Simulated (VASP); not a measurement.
# WSe2 in VASP: single point with PBEsol

Aim: the single point of WSe2 with PBEsol.

Program: VASP 6.6.1. These are calculated values, not measurements. Logs are shortened: lines on timing, memory, paths and dates and some standing lists are left out, and cuts for length are marked.

## Step 1: The cell of the first run

The cell holds a slab with vacuum, 3 atoms: a = 3.226 Å, b = 3.226 Å, c = 21.960 Å, α = 90.00°, β = 90.00°, γ = 120.00°.

## Step 2: Single point, PBEsol

The input, INCAR:

```
PREC     = Accurate       # precision mode
ENCUT    = 400            # plane-wave cutoff, eV
EDIFF    = 1E-6           # SCF threshold, eV
ISMEAR   = 0              # smearing method
SIGMA    = 0.04           # smearing width, eV
LREAL    = False          # projectors in reciprocal space
LASPH    = True           # aspherical terms in the spheres
NELM     = 120            # most SCF steps
ALGO     = Normal         # electronic algorithm
ISIF     = 2              # what is computed and relaxed
LWAVE    = False          # write WAVECAR
LCHARG   = False          # write CHGCAR
LDIPOL   = True         
IDIPOL   = 3            
DIPOL    = 0.5 0.5 0.423
GGA      = PS             # functional
NBANDS   = 20             # bands
GGA_COMPAT= False        
NELMDL   = -8
```

The input, KPOINTS:

```
regular mesh
0
Gamma
  12 12 1
```

The input, POSCAR:

```
WSe2
1.0
    3.2262872128      0.0000000000      0.0000000000
   -1.6131436064      2.7940466862      0.0000000000
    0.0000000000      0.0000000000     21.9600000000
Se W
2 1
Direct
    0.6666666667      0.3333333333      0.3462099108
    0.6666666667      0.3333333333      0.5001574304
    0.3333333333      0.6666666667      0.4231782006
```

Potentials or basis: VASP PAW PBE potentials, release 64 (Se, W_sv).

Started as:

```sh
$ cat potpaw_PBE.64/Se/POTCAR potpaw_PBE.64/W_sv/POTCAR > POTCAR
$ mpirun -np 1 vasp_std > vasp.out
```

OUTCAR:

```text
PREC = Accurate
   ENCUT = 400
   EDIFF = 1E-6
   ISMEAR = 0
   LREAL = False
   LASPH = True
   NELM = 120
   ISIF = 2
   GGA = PS
   NELMDL = -8

 ion  position               nearest neighbor table
   1  0.667  0.333  0.346-   3 2.52   3 2.52   3 2.52
   2  0.667  0.333  0.500-   3 2.52   3 2.52   3 2.52
   3  0.333  0.667  0.423-   1 2.52   1 2.52   1 2.52   2 2.52   2 2.52   2 2.52

  LATTYP: Found a hexagonal cell.
 ALAT       =     3.2262872128
 C/A-ratio  =     6.8065855739

  Lattice vectors:

 A1 = (   3.2262872128,   0.0000000000,   0.0000000000)
 A2 = (  -1.6131436064,   2.7940466862,   0.0000000000)
 A3 = (   0.0000000000,   0.0000000000,  21.9600000000)

Analysis of symmetry for initial positions (statically):
=====================================================================
 Subroutine PRICEL returns:
 Original cell was already a primitive cell.

 Routine SETGRP: Setting up the symmetry group for a
 hexagonal supercell.

 Subroutine GETGRP returns: Found  6 space group operations
 (whereof  6 operations were pure point group operations)
 out of a pool of 24 trial point group operations.

The static configuration has the point symmetry C_3v.

Analysis of symmetry for dynamics (positions and initial velocities):
=====================================================================
 Subroutine PRICEL returns:
 Original cell was already a primitive cell.

 Routine SETGRP: Setting up the symmetry group for a
 hexagonal supercell.

 Subroutine GETGRP returns: Found  6 space group operations
 (whereof  6 operations were pure point group operations)
 out of a pool of 24 trial point group operations.

The dynamic configuration has the point symmetry C_3v.

 Subroutine INISYM returns: Found  6 space group operations
 (whereof  6 operations are pure point group operations),
 and found     1 'primitive' translations

----------------------------------------------------------------------------------------

                                     Primitive cell

  volume of cell :     197.9562

  direct lattice vectors                    reciprocal lattice vectors
     3.226287213  0.000000000  0.000000000     0.309953806  0.178951913  0.000000000
    -1.613143606  2.794046686  0.000000000     0.000000000  0.357903826  0.000000000
     0.000000000  0.000000000 21.960000000     0.000000000  0.000000000  0.045537341

  length of vectors
     3.226287213  3.226287213 21.960000000     0.357903826  0.357903826  0.045537341

  position of ions in fractional coordinates (direct lattice)
     0.666666667  0.333333333  0.346209911
     0.666666667  0.333333333  0.500157430
     0.333333333  0.666666667  0.423178201

  ion indices of the primitive-cell ions
   primitive index   ion index
                 1           1
                 2           2
                 3           3

----------------------------------------------------------------------------------------

 KPOINTS: regular mesh

Automatic generation of k-mesh.
 Grid dimensions read from file:
 generate k-points for:   12   12    1

 Generating k-lattice:

  Cartesian coordinates                     Fractional coordinates (reciprocal lattice)
     0.025829484  0.014912659  0.000000000     0.083333333 -0.000000000  0.000000000
     0.000000000  0.029825319  0.000000000     0.000000000  0.083333333  0.000000000
     0.000000000  0.000000000  0.045537341     0.000000000  0.000000000  1.000000000

  Length of vectors
     0.029825319  0.029825319  0.045537341

  Shift w.r.t. Gamma in fractional coordinates (k-lattice)
     0.000000000  0.000000000  0.000000000

 Subroutine IBZKPT returns following result:
 ===========================================

 Found     19 irreducible k-points:

 Following reciprocal coordinates:
            Coordinates               Weight
  0.000000  0.000000  0.000000      1.000000
  0.083333 -0.000000  0.000000      6.000000
  0.166667 -0.000000  0.000000      6.000000
  0.250000  0.000000  0.000000      6.000000
  0.333333 -0.000000  0.000000      6.000000
  0.416667 -0.000000  0.000000      6.000000
[... 11 lines left out ...]
  0.333333  0.250000  0.000000     12.000000
  0.333333  0.333333  0.000000      2.000000
   k-points           NKPTS =     19   k-points in BZ     NKDIM =     19   number of bands    NBANDS=     20
   number of dos      NEDOS =    301   number of ions     NIONS =      3
   total plane-waves  NPLWV =  82944
   dimension x,y,z NGX =    24 NGY =   24 NGZ =  144
   dimension x,y,z NGXF=    48 NGYF=   48 NGZF=  288
   ions per type =               2   1
   NGX,Y,Z   is equivalent  to a cutoff of  12.37, 12.37, 10.90 a.u.
   NGXF,Y,Z  is equivalent  to a cutoff of  24.73, 24.73, 21.80 a.u.
 SYSTEM =  unknown system
   PREC   = accura    normal or accurate (medium, high low for compatibility)
   ISTART =      0    job   : 0-new  1-cont  2-samecut
   ICHARG =      2    charge: 1-file 2-atom 10-const
   ISPIN  =      1    spin polarized calculation?
   LNONCOLLINEAR =      F non collinear calculations
   LSORBIT =      F    spin-orbit coupling
   LASPH  =      T    aspherical Exc in radial PAW
   ENCUT  =  400.0 eV  29.40 Ry    5.42 a.u.   5.26  5.26 35.81*2*pi/ulx,y,z
   NELM   =    120;   NELMIN=  2; NELMDL= -8     # of ELM steps
   EDIFF  = 0.1E-05   stopping-criterion for ELM
   LREAL  =      F    real-space projection
   EDIFFG = 0.1E-04   stopping-criterion for IOM
   NSW    =      0    number of steps for IOM
   IBRION =     -1    ionic relax: 0-MD 1-quasi-New 2-CG
   NFREE  =      0    steps in history (QN), initial steepest desc. (CG)
   ISIF   =      2    stress and relaxation
   ISYM   =      2    0-nonsym 1-usesym 2-fastsym
   POTIM  = 0.5000    time-step for ionic-motion
   TEBEG  =    0.0;   TEEND  =   0.0 temperature during run
   PSTRESS=    0.0 pullay stress
   NELECT =      26.0000    total number of electrons
   NUPDOWN=      -1.0000    fix difference up-down
   EMIN   =  10.00;   EMAX   =-10.00  energy-range for DOS
   EFERMI =   0.00;   METHOD = LEGACY
   ISMEAR =     0;   SIGMA  =   0.04  broadening in eV -4-tet -1-fermi 0-gaus
   EFERMI_NEDOS =   21; number of points for ismear=-14 and -15
   IALGO  =     38    algorithm
   IMIX   =      4    mixing-type and parameters
     AMIX     =   0.40;   BMIX     =  1.00
     AMIX_MAG =   1.60;   BMIX_MAG =  1.00
  volume/ion in A,a.u.               =      65.99       445.29
  Fermi-wavevector in a.u.,A,eV,Ry     =   0.832165  1.572564  9.422022  0.692499
  Thomas-Fermi vector in A             =   1.945175
   LORBIT       =      0    0 simple, 1 ext, 2 COOP (PROOUT), +10 PAW based schemes
   GGA     = PS    functional components
   LHFCALC =     F    Hartree Fock is set to
   AEXX    =    0.0000 exact exchange contribution
   IVDW    =     0    specifies the selected vdW correction
   LEPSILON=     F    determine dielectric tensor
   LRPA    =     F    only Hartree local field effects (RPA)
 non-spin polarized calculation
 Gauss-broadening in eV      SIGMA  =   0.04
  energy-cutoff  :      400.00
  volume of cell :      197.96
 maximum number of plane-waves:      3621
 NGX is ok and might be reduce to    24
   NGX = 11   NGY = 11   NGZ = 71

 dipolmoment           0.000000      0.000000      0.000015 electrons x Angstroem

 number of electron      26.0000002 magnetization

 dipolmoment           0.000000      0.000000     -0.000012 electrons x Angstroem

 Free energy of the ion-electron system (eV)
  ---------------------------------------------------
  ext. energy  EPLUGINS =         0.00000000
  ---------------------------------------------------
  free energy    TOTEN  =       -23.21572487 eV

  energy without entropy =      -23.21572487  energy(sigma->0) =      -23.21572487

 E-fermi :  -1.5393     XC(G=0):  -3.7628

 val. band max:       -1.7353285018   @ k =   0.3333   0.3333   0.0000
 cond. band min:      -0.1261743445   @ k =   0.1667   0.1667   0.0000
 fundamental gap:      1.6091541573
 Fermi energy:        -1.5393200120

 k-point     1 :       0.0000    0.0000    0.0000
  band No.  band energies     occupation
      1     -75.6327      2.00000
      2     -39.9307      2.00000
      3     -39.7315      2.00000
      4     -39.7315      2.00000
      5     -16.7677      2.00000
      6     -15.4878      2.00000
[... 12 lines left out ...]
     19       3.0567      0.00000
     20       3.4635      0.00000

 k-point     2 :       0.0833   -0.0000    0.0000
  band No.  band energies     occupation
      1     -75.6318      2.00000
      2     -39.9270      2.00000
      3     -39.7512      2.00000
      4     -39.7361      2.00000
      5     -16.6536      2.00000
      6     -15.4285      2.00000
[... 12 lines left out ...]
     19       3.2025      0.00000
     20       3.6916      0.00000

 k-point     3 :       0.1667   -0.0000    0.0000
  band No.  band energies     occupation
      1     -75.6292      2.00000
      2     -39.9166      2.00000
      3     -39.8047      2.00000
      4     -39.7486      2.00000
      5     -16.3256      2.00000
      6     -15.2583      2.00000
[... 12 lines left out ...]
     19       3.6133      0.00000
     20       4.1331      0.00000

 k-point     4 :       0.2500    0.0000    0.0000
  band No.  band energies     occupation
      1     -75.6258      2.00000
      2     -39.9025      2.00000
      3     -39.8768      2.00000
      4     -39.7656      2.00000
      5     -15.8286      2.00000
      6     -15.0029      2.00000
[... 12 lines left out ...]
     19       4.2462      0.00000
     20       4.7226      0.00000

 k-point     5 :       0.3333   -0.0000    0.0000
  band No.  band energies     occupation
      1     -75.6223      2.00000
      2     -39.9481      2.00000
      3     -39.8884      2.00000
      4     -39.7826      2.00000
      5     -15.2495      2.00000
      6     -14.7131      2.00000
[... 12 lines left out ...]
     19       4.9514      0.00000
     20       5.0045      0.00000

 k-point     6 :       0.4167   -0.0000    0.0000
  band No.  band energies     occupation
      1     -75.6198      2.00000
      2     -39.9998      2.00000
      3     -39.8780      2.00000
      4     -39.7950      2.00000
      5     -14.7425      2.00000
      6     -14.4716      2.00000
[... 12 lines left out ...]
     19       5.1949      0.00000
     20       5.2470      0.00000

 k-point     7 :       0.5000    0.0000    0.0000
  band No.  band energies     occupation
      1     -75.6188      2.00000
      2     -40.0185      2.00000
      3     -39.8742      2.00000
      4     -39.7995      2.00000
      5     -14.5300      2.00000
      6     -14.3752      2.00000
[... 12 lines left out ...]
     19       5.3406      0.00000
     20       5.4232      0.00000
[... 162 lines left out ...]
 k-point    15 :       0.3333    0.1667    0.0000
  band No.  band energies     occupation
      1     -75.6188      2.00000
      2     -39.9826      2.00000
      3     -39.8742      2.00000
      4     -39.8365      2.00000
      5     -14.5677      2.00000
      6     -14.3700      2.00000
[... 12 lines left out ...]
     19       5.9027      0.00000
     20       6.1506      0.00000

 k-point    16 :       0.4167    0.1667    0.0000
  band No.  band energies     occupation
      1     -75.6180      2.00000
      2     -39.9951      2.00000
      3     -39.8709      2.00000
      4     -39.8444      2.00000
      5     -14.3804      2.00000
      6     -14.2811      2.00000
[... 12 lines left out ...]
     19       6.3471      0.00000
     20       6.6393      0.00000

 k-point    17 :       0.2500    0.2500    0.0000
  band No.  band energies     occupation
      1     -75.6189      2.00000
      2     -39.9656      2.00000
      3     -39.8742      2.00000
      4     -39.8539      2.00000
      5     -14.5799      2.00000
      6     -14.3683      2.00000
[... 12 lines left out ...]
     19       5.7780      0.00000
     20       6.1733      0.00000

 k-point    18 :       0.3333    0.2500    0.0000
  band No.  band energies     occupation
      1     -75.6176      2.00000
      2     -39.9690      2.00000
      3     -39.8829      2.00000
      4     -39.8690      2.00000
      5     -14.2936      2.00000
      6     -14.2242      2.00000
[... 12 lines left out ...]
     19       5.5145      0.00000
     20       6.7505      0.00000

 k-point    19 :       0.3333    0.3333    0.0000
  band No.  band energies     occupation
      1     -75.6171      2.00000
      2     -39.9459      2.00000
      3     -39.9179      2.00000
      4     -39.8671      2.00000
      5     -14.1901      2.00000
      6     -14.1674      2.00000
[... 12 lines left out ...]
     19       4.9358      0.00000
     20       6.9763      0.00000

------------------------ aborting loop because EDIFF is reached ----------------------------------------

 vacuum level on the upper side and lower side of the slab       (xc-potential included)        -0.108        -0.098

  FORCE on cell =-STRESS in cart. coord.  units (eV):
  Direction    XX          YY          ZZ          XY          YZ          ZX
  --------------------------------------------------------------------------------------
  -------------------------------------------------------------------------------------
  Total        1.3360142      1.3360142      0.1544253      0.0000000      0.0000000      0.0000000
  in kB       10.8131602     10.8131602      1.2498561      0.0000000      0.0000000      0.0000000
  external PRESSURE =       7.6253922 kB  Pullay stress =       0.0000000 kB

 VOLUME and BASIS-vectors are now :
 -----------------------------------------------------------------------------
  energy-cutoff  :      400.00
  volume of cell :      197.96
      direct lattice vectors                 reciprocal lattice vectors
     3.226287213  0.000000000  0.000000000     0.309953806  0.178951913  0.000000000
    -1.613143606  2.794046686  0.000000000     0.000000000  0.357903826  0.000000000
     0.000000000  0.000000000 21.960000000     0.000000000  0.000000000  0.045537341

 POSITION                                       TOTAL-FORCE (eV/Angst)
 -----------------------------------------------------------------------------------
      1.61314      0.93135      7.60277        -0.000000      0.000000     -0.055806
      1.61314      0.93135     10.98346        -0.000000      0.000000      0.052041
     -0.00000      1.86270      9.29299         0.000000      0.000000      0.003765
 -----------------------------------------------------------------------------------
    total drift:                                0.000000     -0.000000     -0.000214

  FREE ENERGIE OF THE ION-ELECTRON SYSTEM (eV)
  ---------------------------------------------------
  free  energy   TOTEN  =       -23.2157248681 eV

  energy  without entropy=      -23.2157248681  energy(sigma->0) =      -23.21572487

 vacuum level on the upper side and lower side of the slab         3.221         3.224
```

It took 78 s on 1 thread of Intel Xeon (Emerald Rapids), shared host; peak memory 0.28 GiB.

Results:

```
Free energy            : -23.2157 eV
Largest force          : 0.056 eV/Å
Band gap on the k mesh : 1.61 eV (least direct gap 1.88 eV)
```

Forces on the atoms (eV/Å):
```
Se   0.000  0.000 -0.056
Se   0.000  0.000  0.052
W    0.000  0.000  0.004
```

Caveat: the PAW data sets were made with another functional, which shifts forces and pressure a little; spin-orbit coupling is left out, which moves the levels of the heavy elements.
